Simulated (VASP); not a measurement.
# CoSi (P2_13) in VASP: further runs

CoSi is run at these levels: PBE; tasks: single point.

Everything below comes from runs of VASP 6.6.1. Logs are shortened: lines on timing, memory, paths and dates and some standing lists are left out, and cuts for length are marked.

## Step 1: The cell of the first run

The structure is cubic, space group P2_13 (No. 198). Conventional cell: a = 4.431 Å, b = 4.431 Å, c = 4.431 Å, α = 90.00°, β = 90.00°, γ = 90.00°. Within 3.1 Å of Co (site symmetry 3) lie 7 Si at 2.32 to 2.43 Å and 6 Co at 2.72 Å. Si (site symmetry 3) has 7 Co at 2.32 to 2.43 Å and 6 Si at 2.74 Å within 3.1 Å.

## Step 2: Single point, PBE

Contents of INCAR:

```
PREC     = Accurate       # precision mode
ENCUT    = 600            # plane-wave cutoff, eV
EDIFF    = 1E-6           # SCF threshold, eV
ISMEAR   = 0              # smearing method
SIGMA    = 0.2            # smearing width, eV
LREAL    = F              # projectors in reciprocal space
LASPH    = T              # aspherical terms in the spheres
NELM     = 120            # most SCF steps
ALGO     = Normal         # electronic algorithm
ISIF     = 2              # what is computed and relaxed
LWAVE    = F              # write WAVECAR
LCHARG   = F              # write CHGCAR
GGA      = PE             # functional
NBANDS   = 36             # bands
GGA_COMPAT= F
```

Contents of KPOINTS:

```
regular mesh
0
Gamma
  6 6 6
```

Contents of POSCAR:

```
CoSi
1.0
    4.4308434880      0.0000000000      0.0000000000
    0.0000000000      4.4308434880      0.0000000000
    0.0000000000      0.0000000000      4.4308434880
Co Si
4 4
Direct
    0.1450204866      0.1450204866      0.1450204866
    0.3549795134      0.8549795134      0.6450204866
    0.6450204866      0.3549795134      0.8549795134
    0.8549795134      0.6450204866      0.3549795134
    0.8431592503      0.8431592503      0.8431592503
    0.6568407497      0.1568407497      0.3431592503
    0.3431592503      0.6568407497      0.1568407497
    0.1568407497      0.3431592503      0.6568407497
```

Potentials or basis: VASP PAW PBE potentials, release 64 (Co, Si).

Run with:

```console
$ cat potpaw_PBE.64/Co/POTCAR potpaw_PBE.64/Si/POTCAR > POTCAR
$ mpirun -np 1 vasp_std > vasp.out
```

OUTCAR:

```text
PREC = Accurate
   ENCUT = 600
   EDIFF = 1E-6
   ISMEAR = 0
   LREAL = F
   LASPH = T
   NELM = 120
   ISIF = 2
   GGA = PE

 ion  position               nearest neighbor table
   1  0.145  0.145  0.145-   5 2.32   6 2.34   7 2.34   8 2.34   7 2.43   8 2.43   6 2.43   3 2.72
                             4 2.72   2 2.72   2 2.72   4 2.72   3 2.72
   2  0.355  0.855  0.645-   6 2.32   5 2.34   7 2.34   8 2.34   7 2.43   8 2.43   5 2.43   1 2.72
                             1 2.72   3 2.72   3 2.72   4 2.72   4 2.72
   3  0.645  0.355  0.855-   7 2.32   6 2.34   5 2.34   8 2.34   8 2.43   6 2.43   5 2.43   1 2.72
                             4 2.72   2 2.72   2 2.72   4 2.72   1 2.72
   4  0.855  0.645  0.355-   8 2.32   6 2.34   7 2.34   5 2.34   6 2.43   5 2.43   7 2.43   1 2.72
                             3 2.72   2 2.72   1 2.72   2 2.72   3 2.72
   5  0.843  0.843  0.843-   1 2.32   2 2.34   3 2.34   4 2.34   3 2.43   4 2.43   2 2.43   6 2.74
                             8 2.74   6 2.74   8 2.74   7 2.74   7 2.74
   6  0.657  0.157  0.343-   2 2.32   1 2.34   3 2.34   4 2.34   3 2.43   4 2.43   1 2.43   5 2.74
                             5 2.74   7 2.74   7 2.74   8 2.74   8 2.74
   7  0.343  0.657  0.157-   3 2.32   2 2.34   1 2.34   4 2.34   4 2.43   2 2.43   1 2.43   6 2.74
                             8 2.74   8 2.74   6 2.74   5 2.74   5 2.74
   8  0.157  0.343  0.657-   4 2.32   2 2.34   3 2.34   1 2.34   2 2.43   1 2.43   3 2.43   5 2.74
                             7 2.74   5 2.74   7 2.74   6 2.74   6 2.74

  LATTYP: Found a simple cubic cell.
 ALAT       =     4.4308434880

  Lattice vectors:

 A1 = (   4.4308434880,   0.0000000000,   0.0000000000)
 A2 = (   0.0000000000,   4.4308434880,   0.0000000000)
 A3 = (   0.0000000000,   0.0000000000,   4.4308434880)

Analysis of symmetry for initial positions (statically):
=====================================================================
 Subroutine PRICEL returns:
 Original cell was already a primitive cell.

 Routine SETGRP: Setting up the symmetry group for a
 simple cubic supercell.

 Subroutine GETGRP returns: Found 12 space group operations
 (whereof  3 operations were pure point group operations)
 out of a pool of 48 trial point group operations.

The static configuration has the point symmetry C_3 .
 The point group associated with its full space group is T   .

Analysis of symmetry for dynamics (positions and initial velocities):
=====================================================================
 Subroutine PRICEL returns:
 Original cell was already a primitive cell.

 Routine SETGRP: Setting up the symmetry group for a
 simple cubic supercell.

 Subroutine GETGRP returns: Found 12 space group operations
 (whereof  3 operations were pure point group operations)
 out of a pool of 48 trial point group operations.

The dynamic configuration has the point symmetry C_3 .
 The point group associated with its full space group is T   .

 Subroutine INISYM returns: Found 12 space group operations
 (whereof  3 operations are pure point group operations),
 and found     1 'primitive' translations

----------------------------------------------------------------------------------------

                                     Primitive cell

  volume of cell :      86.9880

  direct lattice vectors                    reciprocal lattice vectors
     4.430843488  0.000000000  0.000000000     0.225690662  0.000000000  0.000000000
     0.000000000  4.430843488  0.000000000     0.000000000  0.225690662  0.000000000
     0.000000000  0.000000000  4.430843488     0.000000000  0.000000000  0.225690662

  length of vectors
     4.430843488  4.430843488  4.430843488     0.225690662  0.225690662  0.225690662

  position of ions in fractional coordinates (direct lattice)
     0.145020487  0.145020487  0.145020487
     0.354979513  0.854979513  0.645020487
     0.645020487  0.354979513  0.854979513
     0.854979513  0.645020487  0.354979513
     0.843159250  0.843159250  0.843159250
     0.656840750  0.156840750  0.343159250
     0.343159250  0.656840750  0.156840750
     0.156840750  0.343159250  0.656840750

  ion indices of the primitive-cell ions
   primitive index   ion index
                 1           1
                 2           2
                 3           3
                 4           4
                 5           5
                 6           6
                 7           7
                 8           8

----------------------------------------------------------------------------------------

 KPOINTS: regular mesh

Automatic generation of k-mesh.
 Grid dimensions read from file:
 generate k-points for:    6    6    6

 Generating k-lattice:

  Cartesian coordinates                     Fractional coordinates (reciprocal lattice)
     0.037615110  0.000000000  0.000000000     0.166666667  0.000000000  0.000000000
     0.000000000  0.037615110  0.000000000     0.000000000  0.166666667  0.000000000
     0.000000000  0.000000000  0.037615110     0.000000000  0.000000000  0.166666667

  Length of vectors
     0.037615110  0.037615110  0.037615110

  Shift w.r.t. Gamma in fractional coordinates (k-lattice)
     0.000000000  0.000000000  0.000000000

 Subroutine IBZKPT returns following result:
 ===========================================

 Found     24 irreducible k-points:

 Following reciprocal coordinates:
            Coordinates               Weight
  0.000000  0.000000  0.000000      1.000000
  0.166667  0.000000  0.000000      6.000000
  0.333333  0.000000  0.000000      6.000000
  0.500000  0.000000  0.000000      3.000000
  0.166667  0.166667  0.000000     12.000000
  0.333333  0.166667  0.000000     12.000000
[... 16 lines left out ...]
  0.500000  0.500000  0.333333      6.000000
  0.500000  0.500000  0.500000      1.000000
   k-points           NKPTS =     24   k-points in BZ     NKDIM =     24   number of bands    NBANDS=     36
   number of dos      NEDOS =    301   number of ions     NIONS =      8
   total plane-waves  NPLWV =  46656
   dimension x,y,z NGX =    36 NGY =   36 NGZ =   36
   dimension x,y,z NGXF=    72 NGYF=   72 NGZF=   72
   ions per type =               4   4
   NGX,Y,Z   is equivalent  to a cutoff of  13.51, 13.51, 13.51 a.u.
   NGXF,Y,Z  is equivalent  to a cutoff of  27.01, 27.01, 27.01 a.u.
 SYSTEM =  unknown system
   PREC   = accura    normal or accurate (medium, high low for compatibility)
   ISTART =      0    job   : 0-new  1-cont  2-samecut
   ICHARG =      2    charge: 1-file 2-atom 10-const
   ISPIN  =      1    spin polarized calculation?
   LNONCOLLINEAR =      F non collinear calculations
   LSORBIT =      F    spin-orbit coupling
   LASPH  =      T    aspherical Exc in radial PAW
   ENCUT  =  600.0 eV  44.10 Ry    6.64 a.u.   8.85  8.85  8.85*2*pi/ulx,y,z
   NELM   =    120;   NELMIN=  2; NELMDL= -5     # of ELM steps
   EDIFF  = 0.1E-05   stopping-criterion for ELM
   LREAL  =      F    real-space projection
   EDIFFG = 0.1E-04   stopping-criterion for IOM
   NSW    =      0    number of steps for IOM
   IBRION =     -1    ionic relax: 0-MD 1-quasi-New 2-CG
   NFREE  =      0    steps in history (QN), initial steepest desc. (CG)
   ISIF   =      2    stress and relaxation
   ISYM   =      2    0-nonsym 1-usesym 2-fastsym
   POTIM  = 0.5000    time-step for ionic-motion
   TEBEG  =    0.0;   TEEND  =   0.0 temperature during run
   PSTRESS=    0.0 pullay stress
   NELECT =      52.0000    total number of electrons
   NUPDOWN=      -1.0000    fix difference up-down
   EMIN   =  10.00;   EMAX   =-10.00  energy-range for DOS
   EFERMI =   0.00;   METHOD = LEGACY
   ISMEAR =     0;   SIGMA  =   0.20  broadening in eV -4-tet -1-fermi 0-gaus
   EFERMI_NEDOS =   21; number of points for ismear=-14 and -15
   IALGO  =     38    algorithm
   IMIX   =      4    mixing-type and parameters
     AMIX     =   0.40;   BMIX     =  1.00
     AMIX_MAG =   1.60;   BMIX_MAG =  1.00
  volume/ion in A,a.u.               =      10.87        73.38
  Fermi-wavevector in a.u.,A,eV,Ry     =   1.379080  2.606084 25.876408  1.901862
  Thomas-Fermi vector in A             =   2.504083
   LORBIT       =      0    0 simple, 1 ext, 2 COOP (PROOUT), +10 PAW based schemes
   GGA     = PE    functional components
   LHFCALC =     F    Hartree Fock is set to
   AEXX    =    0.0000 exact exchange contribution
   IVDW    =     0    specifies the selected vdW correction
   LEPSILON=     F    determine dielectric tensor
   LRPA    =     F    only Hartree local field effects (RPA)
 non-spin polarized calculation
 Gauss-broadening in eV      SIGMA  =   0.20
  energy-cutoff  :      600.00
  volume of cell :       86.99
 maximum number of plane-waves:      2945
   NGX = 17   NGY = 17   NGZ = 17

 number of electron      52.0000004 magnetization

 Free energy of the ion-electron system (eV)
  ---------------------------------------------------
  ext. energy  EPLUGINS =         0.00000000
  ---------------------------------------------------
  free energy    TOTEN  =       -54.76283051 eV

  energy without entropy =      -54.72680804  energy(sigma->0) =      -54.74481927

 E-fermi :  12.1752     XC(G=0): -12.8669

 val. band max:       12.0982653256   @ k =   0.0000   0.0000   0.0000
 cond. band min:      12.1889742365   @ k =   0.5000   0.5000   0.3333
 fundamental gap:      0.0907089109
 Fermi energy:        12.1752360940

 k-point     1 :       0.0000    0.0000    0.0000
  band No.  band energies     occupation
      1      -1.5642      2.00000
      2       3.9299      2.00000
      3       3.9299      2.00000
      4       3.9299      2.00000
      5       6.6303      2.00000
      6       6.6303      2.00000
[... 28 lines left out ...]
     35      15.6781      0.00000
     36      16.9700      0.00000

 k-point     2 :       0.1667    0.0000    0.0000
  band No.  band energies     occupation
      1      -1.3578      2.00000
      2       2.8229      2.00000
      3       4.0615      2.00000
      4       4.6609      2.00000
      5       6.1096      2.00000
      6       6.7487      2.00000
[... 28 lines left out ...]
     35      16.3715      0.00000
     36      17.3574      0.00000

 k-point     3 :       0.3333    0.0000    0.0000
  band No.  band energies     occupation
      1      -0.7495      2.00000
      2       1.4749      2.00000
      3       4.4360      2.00000
      4       5.1711      2.00000
      5       5.9566      2.00000
      6       6.8737      2.00000
[... 28 lines left out ...]
     35      16.9102      0.00000
     36      17.7183      0.00000

 k-point     4 :       0.5000    0.0000    0.0000
  band No.  band energies     occupation
      1       0.2226      2.00000
      2       0.2226      2.00000
      3       4.9592      2.00000
      4       4.9592      2.00000
      5       6.3659      2.00000
      6       6.3659      2.00000
[... 28 lines left out ...]
     35      17.0717      0.00000
     36      17.0717      0.00000

 k-point     5 :       0.1667    0.1667    0.0000
  band No.  band energies     occupation
      1      -1.1530      2.00000
      2       2.6780      2.00000
      3       3.5497      2.00000
      4       4.9888      2.00000
      5       6.0324      2.00000
      6       6.7912      2.00000
[... 655 lines left out ...]
 k-point    22 :       0.5000    0.3333    0.3333
  band No.  band energies     occupation
      1       1.5926      2.00000
      2       1.5926      2.00000
      3       3.3145      2.00000
      4       3.3145      2.00000
      5       5.0613      2.00000
      6       5.0613      2.00000
[... 28 lines left out ...]
     35      18.0562      0.00000
     36      18.0562      0.00000

 k-point    23 :       0.5000    0.5000    0.3333
  band No.  band energies     occupation
      1       2.0660      2.00000
      2       2.0660      2.00000
      3       2.9061      2.00000
      4       2.9061      2.00000
      5       5.1291      2.00000
      6       5.1291      2.00000
[... 28 lines left out ...]
     35      18.6760      0.00000
     36      18.7042      0.00000

 k-point    24 :       0.5000    0.5000    0.5000
  band No.  band energies     occupation
      1       2.6731      2.00000
      2       2.6731      2.00000
      3       2.6731      2.00000
      4       2.6731      2.00000
      5       5.1794      2.00000
      6       5.1794      2.00000
[... 28 lines left out ...]
     35      17.8780      0.00000
     36      17.8780      0.00000

------------------------ aborting loop because EDIFF is reached ----------------------------------------

  FORCE on cell =-STRESS in cart. coord.  units (eV):
  Direction    XX          YY          ZZ          XY          YZ          ZX
  --------------------------------------------------------------------------------------
  -------------------------------------------------------------------------------------
  Total       -0.0581794     -0.0581794     -0.0581794      0.0000000      0.0000000      0.0000000
  in kB       -1.0715709     -1.0715709     -1.0715709      0.0000000      0.0000000      0.0000000
  external PRESSURE =      -1.0715709 kB  Pullay stress =       0.0000000 kB

 VOLUME and BASIS-vectors are now :
 -----------------------------------------------------------------------------
  energy-cutoff  :      600.00
  volume of cell :       86.99
      direct lattice vectors                 reciprocal lattice vectors
     4.430843488  0.000000000  0.000000000     0.225690662  0.000000000  0.000000000
     0.000000000  4.430843488  0.000000000     0.000000000  0.225690662  0.000000000
     0.000000000  0.000000000  4.430843488     0.000000000  0.000000000  0.225690662

 POSITION                                       TOTAL-FORCE (eV/Angst)
 -----------------------------------------------------------------------------------
      0.64256      0.64256      0.64256        -0.000563     -0.000563     -0.000563
      1.57286      3.78828      2.85798         0.000563      0.000563     -0.000563
      2.85798      1.57286      3.78828        -0.000563      0.000563      0.000563
      3.78828      2.85798      1.57286         0.000563     -0.000563      0.000563
      3.73591      3.73591      3.73591         0.001161      0.001161      0.001161
      2.91036      0.69494      1.52048        -0.001161     -0.001161      0.001161
      1.52048      2.91036      0.69494         0.001161     -0.001161     -0.001161
      0.69494      1.52048      2.91036        -0.001161      0.001161     -0.001161
 -----------------------------------------------------------------------------------
    total drift:                               -0.000000      0.000000      0.000000

  FREE ENERGIE OF THE ION-ELECTRON SYSTEM (eV)
  ---------------------------------------------------
  free  energy   TOTEN  =       -54.7628305119 eV

  energy  without entropy=      -54.7268080369  energy(sigma->0) =      -54.74481927
```

Wall time 58 s (1 thread of AMD EPYC 9R45 (Zen 5), shared host); peak memory 0.21 GiB.

Results:

```yaml
Free_energy: -54.7628 eV
Pressure: -0.1 GPa
Band_gap_on_the_k_mesh: zero (bands 26 and 27 overlap by 0.21 eV)
```

Forces in eV/Å, atoms in the order of the input:
```
Co  -0.001 -0.001 -0.001
Co   0.001  0.001 -0.001
Co  -0.001  0.001  0.001
Co   0.001 -0.001  0.001
Si   0.001  0.001  0.001
Si  -0.001 -0.001  0.001
Si   0.001 -0.001 -0.001
Si  -0.001  0.001 -0.001
```

Caveat: the run has no spin polarisation.

## Step 3: Single point, PBE

Contents of INCAR:

```
SYSTEM = CoSi
PREC = Accurate
ENCUT = 600
EDIFF = 1E-6
ISMEAR = 0
SIGMA = 0.1
LREAL = .False.
LASPH = .True.
NELM = 120
ALGO = Normal
ISIF = 2
LWAVE = .False.
LCHARG = .False.
GGA = PE
NBANDS = 36
GGA_COMPAT = .False.
```

Contents of KPOINTS:

```
Automatic mesh
0
Gamma
  8 8 8
  0 0 0
```

POSCAR is that of step 2.

Potentials or basis: VASP PAW PBE potentials, release 64 (Co, Si).

Run with:

```console
$ cat potpaw_PBE.64/Co/POTCAR potpaw_PBE.64/Si/POTCAR > POTCAR
$ mpirun -np 1 vasp_std > vasp.out
```

OUTCAR:

```text
SYSTEM = CoSi
   PREC = Accurate
   ENCUT = 600
   EDIFF = 1E-6
   ISMEAR = 0
   LREAL = .False.
   LASPH = .True.
   NELM = 120
   ISIF = 2
   GGA = PE

 ion  position               nearest neighbor table
   1  0.145  0.145  0.145-   5 2.32   6 2.34   7 2.34   8 2.34   7 2.43   8 2.43   6 2.43   3 2.72
                             4 2.72   2 2.72   2 2.72   4 2.72   3 2.72
   2  0.355  0.855  0.645-   6 2.32   5 2.34   7 2.34   8 2.34   7 2.43   8 2.43   5 2.43   1 2.72
                             1 2.72   3 2.72   3 2.72   4 2.72   4 2.72
   3  0.645  0.355  0.855-   7 2.32   6 2.34   5 2.34   8 2.34   8 2.43   6 2.43   5 2.43   1 2.72
                             4 2.72   2 2.72   2 2.72   4 2.72   1 2.72
   4  0.855  0.645  0.355-   8 2.32   6 2.34   7 2.34   5 2.34   6 2.43   5 2.43   7 2.43   1 2.72
[... 1160 lines left out ...]
  external PRESSURE =      -1.5662870 kB  Pullay stress =       0.0000000 kB

 VOLUME and BASIS-vectors are now :
 -----------------------------------------------------------------------------
  energy-cutoff  :      600.00
  volume of cell :       86.99
      direct lattice vectors                 reciprocal lattice vectors
     4.430843488  0.000000000  0.000000000     0.225690662  0.000000000  0.000000000
     0.000000000  4.430843488  0.000000000     0.000000000  0.225690662  0.000000000
     0.000000000  0.000000000  4.430843488     0.000000000  0.000000000  0.225690662

 POSITION                                       TOTAL-FORCE (eV/Angst)
 -----------------------------------------------------------------------------------
      0.64256      0.64256      0.64256         0.001083      0.001083      0.001083
      1.57286      3.78828      2.85798        -0.001083     -0.001083      0.001083
      2.85798      1.57286      3.78828         0.001083     -0.001083     -0.001083
      3.78828      2.85798      1.57286        -0.001083      0.001083     -0.001083
      3.73591      3.73591      3.73591         0.002097      0.002097      0.002097
      2.91036      0.69494      1.52048        -0.002097     -0.002097      0.002097
      1.52048      2.91036      0.69494         0.002097     -0.002097     -0.002097
      0.69494      1.52048      2.91036        -0.002097      0.002097     -0.002097
 -----------------------------------------------------------------------------------
    total drift:                               -0.000000      0.000000      0.000000

  FREE ENERGIE OF THE ION-ELECTRON SYSTEM (eV)
  ---------------------------------------------------
  free  energy   TOTEN  =       -54.7507872734 eV

  energy  without entropy=      -54.7439194877  energy(sigma->0) =      -54.74735338
```

stdout:

```text
POSCAR found type information on POSCAR CoSi
 POSCAR found :  2 types and       8 ions
 scaLAPACK will be used
 LDA part: xc-table for (Slater+PW92), standard interpolation
 POSCAR, INCAR and KPOINTS ok, starting setup
 FFT: planning ... GRIDC
 FFT: planning ... GRID_SOFT
 FFT: planning ... GRID
 WAVECAR not read
 entering main loop
```

Run time: 1.7 min. Hardware: 1 thread of AMD EPYC 9R45 (Zen 5), shared host; peak memory 0.26 GiB.

Results:

```
Free energy            : -54.7508 eV
Pressure               : -0.2 GPa
Largest force          : 0.004 eV/Å
Band gap on the k mesh : zero (bands 26 and 27 overlap by 0.21 eV)
```

Forces in eV/Å, atoms in the order of the input:
```
Co   0.001  0.001  0.001
Co  -0.001 -0.001  0.001
Co   0.001 -0.001 -0.001
Co  -0.001  0.001 -0.001
Si   0.002  0.002  0.002
Si  -0.002 -0.002  0.002
Si   0.002 -0.002 -0.002
Si  -0.002  0.002 -0.002
```

Caveat: the run has no spin polarisation. Spin polarisation is off, so any magnetic state and its effect on volume and gap are missing.

The gap in the log of VASP goes by the Fermi energy; the results here count the filled bands.